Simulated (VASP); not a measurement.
Write the native input for VASP 6.6.1 that does the following.

```
Task                   : single point
Functional             : PBEsol
Potentials or basis    : VASP PAW PBE potentials, release 64 (Gd)
Cutoff                 : 690 eV
k mesh                 : 9 × 9 × 9
Occupations            : fermi-dirac, width 0.05 eV
Spin                   : collinear spin, ferromagnetic start
Starting moments       : [7.0] μB
Dipole correction      : no
Second try             : not_converged
Further INCAR settings : ALGO = All; EDIFF = 1e-06; NBANDS = 19
```

The structure of Gd lies in POSCAR:

```
Gd
1.0
   -2.0384109869      2.0384109869      2.0384109869
    2.0384109869     -2.0384109869      2.0384109869
    2.0384109869      2.0384109869     -2.0384109869
Gd
1
Direct
    0.0000000000      0.0000000000      0.0000000000
```

This isn't the form of Gd at room conditions, which is hcp.

The input as run:

INCAR

```
SYSTEM = Gd
ALGO     = All            ! electronic algorithm
EDIFF    = 1E-6           ! SCF threshold, eV
ENCUT    = 690            ! plane-wave cutoff, eV
GGA      = PS             ! functional
GGA_COMPAT= .FALSE.      
ISEARCH  = 1            
ISIF     = 2              ! what is computed and relaxed
ISMEAR   = -1             ! smearing method
ISPIN    = 2              ! spin polarisation
KPAR     = 4            
LASPH    = .TRUE.         ! aspherical terms in the spheres
LCHARG   = .FALSE.        ! write CHGCAR
LMAXMIX  = 6              ! l up to which the mixer works
LORBIT   = 11             ! projections on sites
LREAL    = .FALSE.        ! projectors in reciprocal space
LWAVE    = .FALSE.        ! write WAVECAR
MAGMOM   = 7              ! initial moments
NBANDS   = 19             ! bands
NELM     = 300            ! most SCF steps
PREC     = Accurate       ! precision mode
SIGMA    = 0.05           ! smearing width, eV
```

KPOINTS

```
k-points
0
G
  9 9 9
  0 0 0
```

Potentials or basis: VASP PAW PBE potentials, release 64 (Gd).

Launch:

```sh
$ cat potpaw_PBE.64/Gd/POTCAR > POTCAR
$ mpirun -np 4 vasp_std > vasp.out
```

Results of the run:

```yaml
Pressure: -2.8 GPa
Net_moment: 7.62 μB per cell
Site_moments: Gd +7.00 μB
Valence_electrons_inside_the_program's_atomic_spheres: Gd 15.17
```

Caveat: the PAW data sets were made with another functional, which shifts forces and pressure a little.

Run time: 100 s on 4 MPI ranks on Intel(R) Xeon(R) Platinum 8259CL CPU @ 2.50GHz (Skylake/Cascade Lake), with other jobs on the host, peak memory 0.28 GiB a rank.
